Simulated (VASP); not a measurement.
# Te (Im-3m) in VASP: a series of runs, part 2 of 2

VASP 6.6.1.

### 3 Electric field gradients, PBE (volume scaled by 1.06)

Input file INCAR:

```
SYSTEM = Te
  PREC = Accurate
  ENCUT = 520
  EDIFF = 1E-8
  ISMEAR = -1
  SIGMA = 0.05
  LREAL = .FALSE.
  LASPH = .TRUE.
  NELM = 60
  ALGO = Normal
  ISIF = 2
  LWAVE = .FALSE.
  LCHARG = .FALSE.
  GGA = PE
  LEFG = .TRUE.
  NBANDS = 9
```

Input file KPOINTS:

```
regular mesh
0
G
  14 14 14
  0 0 0
```

Input file POSCAR:

```
Te
1.0
   -1.9639801922      1.9639801922      1.9639801922
    1.9639801922     -1.9639801922      1.9639801922
    1.9639801922      1.9639801922     -1.9639801922
Te
1
Direct
    0.0000000000      0.0000000000      0.0000000000
```

Potentials or basis: VASP PAW PBE potentials, release 64 (Te).

On the command line:

```sh
> cat potpaw_PBE.64/Te/POTCAR > POTCAR
> mpirun -np 1 vasp_std > vasp.out
```

OUTCAR:

```text
SYSTEM = Te
   PREC = Accurate
   ENCUT = 520
   EDIFF = 1E-8
   ISMEAR = -1
   LREAL = .FALSE.
   LASPH = .TRUE.
   NELM = 60
   ISIF = 2
   GGA = PE

 ion  position               nearest neighbor table
   1  0.000  0.000  0.000-

  LATTYP: Found a body centered cubic cell.
 ALAT       =     3.9279603844

  Lattice vectors:

 A1 = (  -1.9639801922,   1.9639801922,   1.9639801922)
 A2 = (   1.9639801922,  -1.9639801922,   1.9639801922)
 A3 = (   1.9639801922,   1.9639801922,  -1.9639801922)

Analysis of symmetry for initial positions (statically):
=====================================================================
 Subroutine PRICEL returns:
 Original cell was already a primitive cell.

 Routine SETGRP: Setting up the symmetry group for a
 body centered cubic supercell.

 Subroutine GETGRP returns: Found 48 space group operations
 (whereof 48 operations were pure point group operations)
 out of a pool of 48 trial point group operations.

The static configuration has the point symmetry O_h .

Analysis of symmetry for dynamics (positions and initial velocities):
=====================================================================
 Subroutine PRICEL returns:
 Original cell was already a primitive cell.

 Routine SETGRP: Setting up the symmetry group for a
 body centered cubic supercell.

 Subroutine GETGRP returns: Found 48 space group operations
 (whereof 48 operations were pure point group operations)
 out of a pool of 48 trial point group operations.

The dynamic configuration has the point symmetry O_h .

 Subroutine INISYM returns: Found 48 space group operations
 (whereof 48 operations are pure point group operations),
 and found     1 'primitive' translations

----------------------------------------------------------------------------------------

                                     Primitive cell

  volume of cell :      30.3020

  direct lattice vectors                    reciprocal lattice vectors
    -1.963980192  1.963980192  1.963980192     0.000000000  0.254585052  0.254585052
     1.963980192 -1.963980192  1.963980192     0.254585052  0.000000000  0.254585052
     1.963980192  1.963980192 -1.963980192     0.254585052  0.254585052  0.000000000

  length of vectors
     3.401713478  3.401713478  3.401713478     0.360037634  0.360037634  0.360037634

  position of ions in fractional coordinates (direct lattice)
     0.000000000  0.000000000  0.000000000

  ion indices of the primitive-cell ions
   primitive index   ion index
                 1           1

----------------------------------------------------------------------------------------

 KPOINTS: regular mesh

Automatic generation of k-mesh.
 Grid dimensions read from file:
 generate k-points for:   14   14   14

 Generating k-lattice:

[... 66 lines left out ...]
   NFREE  =      0    steps in history (QN), initial steepest desc. (CG)
   ISIF   =      2    stress and relaxation
   ISYM   =      2    0-nonsym 1-usesym 2-fastsym
   POTIM  = 0.5000    time-step for ionic-motion
   TEBEG  =    0.0;   TEEND  =   0.0 temperature during run
   PSTRESS=    0.0 pullay stress
   NELECT =       6.0000    total number of electrons
   NUPDOWN=      -1.0000    fix difference up-down
   EMIN   =  10.00;   EMAX   =-10.00  energy-range for DOS
   EFERMI =   0.00;   METHOD = LEGACY
   ISMEAR =    -1;   SIGMA  =   0.05  broadening in eV -4-tet -1-fermi 0-gaus
   EFERMI_NEDOS =   21; number of points for ismear=-14 and -15
   IALGO  =     38    algorithm
   IMIX   =      4    mixing-type and parameters
     AMIX     =   0.40;   BMIX     =  1.00
     AMIX_MAG =   1.60;   BMIX_MAG =  1.00
  volume/ion in A,a.u.               =      30.30       204.49
  Fermi-wavevector in a.u.,A,eV,Ry     =   0.954190  1.803157 12.387810  0.910478
  Thomas-Fermi vector in A             =   2.082914
   LORBIT       =      0    0 simple, 1 ext, 2 COOP (PROOUT), +10 PAW based schemes
   GGA     = PE    functional components
   LHFCALC =     F    Hartree Fock is set to
   AEXX    =    0.0000 exact exchange contribution
   IVDW    =     0    specifies the selected vdW correction
   LEPSILON=     F    determine dielectric tensor
   LRPA    =     F    only Hartree local field effects (RPA)
 non-spin polarized calculation
  energy-cutoff  :      520.00
  volume of cell :       30.30
 maximum number of plane-waves:       856
 NGX is ok and might be reduce to    28
   NGX = 13   NGY = 13   NGZ = 13

 number of electron       6.0000000 magnetization

 Free energy of the ion-electron system (eV)
  ---------------------------------------------------
  ext. energy  EPLUGINS =         0.00000000
  ---------------------------------------------------
  free energy    TOTEN  =        -2.82153423 eV

  energy without entropy =       -2.81428619  energy(sigma->0) =       -2.81791021

 E-fermi :   6.9507     XC(G=0):  -9.7982

 val. band max:        6.9248433731   @ k =  -0.4286  -0.4286   0.2143
 cond. band min:       6.9647574214   @ k =   0.2857   0.2143   0.0714
 fundamental gap:      0.0399140483
 Fermi energy:         6.9506874737

 k-point     1 :       0.0000    0.0000    0.0000
  band No.  band energies     occupation
      1      -6.3844      2.00000
      2       9.6648      0.00000
      3       9.6648      0.00000
      4       9.6648      0.00000
      5      16.0924      0.00000
      6      16.7475      0.00000
      7      16.7475      0.00000
      8      16.7475      0.00000
      9      18.9338      0.00000
[... 265 lines left out ...]
 k-point    24 :       0.3571    0.2857    0.0000
  band No.  band energies     occupation
      1      -3.2568      2.00000
      2       2.6744      2.00000
      3       3.5935      2.00000
      4       7.8611      0.00000
      5      14.2971      0.00000
      6      16.7185      0.00000
      7      17.5891      0.00000
      8      20.4691      0.00000
      9      22.2900      0.00000

 [... further k-points ...]

------------------------ aborting loop because EDIFF is reached ----------------------------------------

  FORCE on cell =-STRESS in cart. coord.  units (eV):
  Direction    XX          YY          ZZ          XY          YZ          ZX
  --------------------------------------------------------------------------------------
  -------------------------------------------------------------------------------------
  Total       -0.5315526     -0.5315526     -0.5315526      0.0000000      0.0000000      0.0000000
  in kB      -28.1051260    -28.1051260    -28.1051260      0.0000000      0.0000000      0.0000000
  external PRESSURE =     -28.1051260 kB  Pullay stress =       0.0000000 kB

 VOLUME and BASIS-vectors are now :
 -----------------------------------------------------------------------------
  energy-cutoff  :      520.00
  volume of cell :       30.30
      direct lattice vectors                 reciprocal lattice vectors
    -1.963980192  1.963980192  1.963980192     0.000000000  0.254585052  0.254585052
     1.963980192 -1.963980192  1.963980192     0.254585052  0.000000000  0.254585052
     1.963980192  1.963980192 -1.963980192     0.254585052  0.254585052  0.000000000

 POSITION                                       TOTAL-FORCE (eV/Angst)
 -----------------------------------------------------------------------------------
      0.00000      0.00000      0.00000        -0.000000      0.000000     -0.000000
 -----------------------------------------------------------------------------------
    total drift:                                0.000000      0.000000      0.000000

  FREE ENERGIE OF THE ION-ELECTRON SYSTEM (eV)
  ---------------------------------------------------
  free  energy   TOTEN  =        -2.8215342334 eV

  energy  without entropy=       -2.8142861881  energy(sigma->0) =       -2.81791021

 Electric field gradients (V/A^2)
---------------------------------------------------------------------
 ion       V_xx      V_yy      V_zz      V_xy      V_xz      V_yz
---------------------------------------------------------------------
   1       0.000     0.000     0.000    -0.000    -0.000    -0.000
---------------------------------------------------------------------

 Electric field gradients after diagonalization (V/A^2)
 (convention: |V_zz| > |V_xx| > |V_yy|)
----------------------------------------------------------------------
 ion       V_xx      V_yy      V_zz     asymmetry (V_yy - V_xx)/ V_zz
----------------------------------------------------------------------
   1       0.000     0.000    -0.000       0.000
----------------------------------------------------------------------

           NMR quadrupolar parameters

 Cq : quadrupolar parameter    Cq=e*Q*V_zz/h
 eta: asymmetry parameters     (V_yy - V_xx)/ V_zz
 Q  : nuclear electric quadrupole moment in mb (millibarn)
----------------------------------------------------------------------
 ion       Cq(MHz)       eta       Q (mb)
----------------------------------------------------------------------
   1      -0.000       0.000       1.000
----------------------------------------------------------------------
```

OSZICAR:

```text
N       E                     dE             d eps       ncg     rms          rms(c)
DAV:   1     0.995854129879E+01    0.99585E+01   -0.22984E+03  1872   0.505E+02
DAV:   2    -0.252288235551E+01   -0.12481E+02   -0.12172E+02  2437   0.669E+01
DAV:   3    -0.282052005251E+01   -0.29764E+00   -0.29653E+00  2331   0.104E+01
DAV:   4    -0.282212062042E+01   -0.16006E-02   -0.16005E-02  2587   0.891E-01
DAV:   5    -0.282213095028E+01   -0.10330E-04   -0.10330E-04  2364   0.602E-02    0.576E+00
DAV:   6    -0.282116720760E+01    0.96374E-03   -0.33245E-03  2170   0.292E-01    0.355E+00
DAV:   7    -0.282155687692E+01   -0.38967E-03   -0.73632E-03  2087   0.433E-01    0.210E-01
DAV:   8    -0.282153640984E+01    0.20467E-04   -0.26539E-04  2060   0.926E-02    0.372E-02
DAV:   9    -0.282153570625E+01    0.70359E-06   -0.41231E-06  2707   0.158E-02    0.657E-03
DAV:  10    -0.282153436821E+01    0.13380E-05   -0.65680E-07  2211   0.361E-03    0.645E-03
DAV:  11    -0.282153419156E+01    0.17665E-06   -0.44459E-08  2136   0.132E-03    0.632E-04
DAV:  12    -0.282153421626E+01   -0.24707E-07   -0.14785E-09  1380   0.228E-04    0.149E-04
DAV:  13    -0.282153422666E+01   -0.10393E-07   -0.28946E-10  1124   0.119E-04    0.105E-04
DAV:  14    -0.282153423340E+01   -0.67388E-08   -0.57378E-11  1087   0.461E-05
   1 F= -.28215342E+01 E0= -.28179102E+01  d E =-.724805E-02
```

stdout:

```text
POSCAR found type information on POSCAR Te
 POSCAR found :  1 types and       1 ions
 scaLAPACK will be used
 LDA part: xc-table for (Slater+PW92), standard interpolation
 POSCAR, INCAR and KPOINTS ok, starting setup
 FFT: planning ... GRIDC
 FFT: planning ... GRID_SOFT
 FFT: planning ... GRID
 WAVECAR not read
 entering main loop
ion   1
```

It took 12 s on 1 thread of Intel Xeon 6975P-C (Granite Rapids), shared host; peak memory 0.17 GiB.

Results:

| Quantity | Value |
| --- | --- |
| Free energy | -2.8215 eV |
| Pressure | -2.8 GPa |
| Band gap on the k mesh | zero (band 3 reaches 9.66 eV, above the bottom of band 4 at 4.27 eV) |

Caveat: without QUAD_EFG the Cq values of the log hold for a quadrupole moment of 1 mb, not for the nuclei; spin-orbit coupling is left out, which moves the levels of the heavy elements.
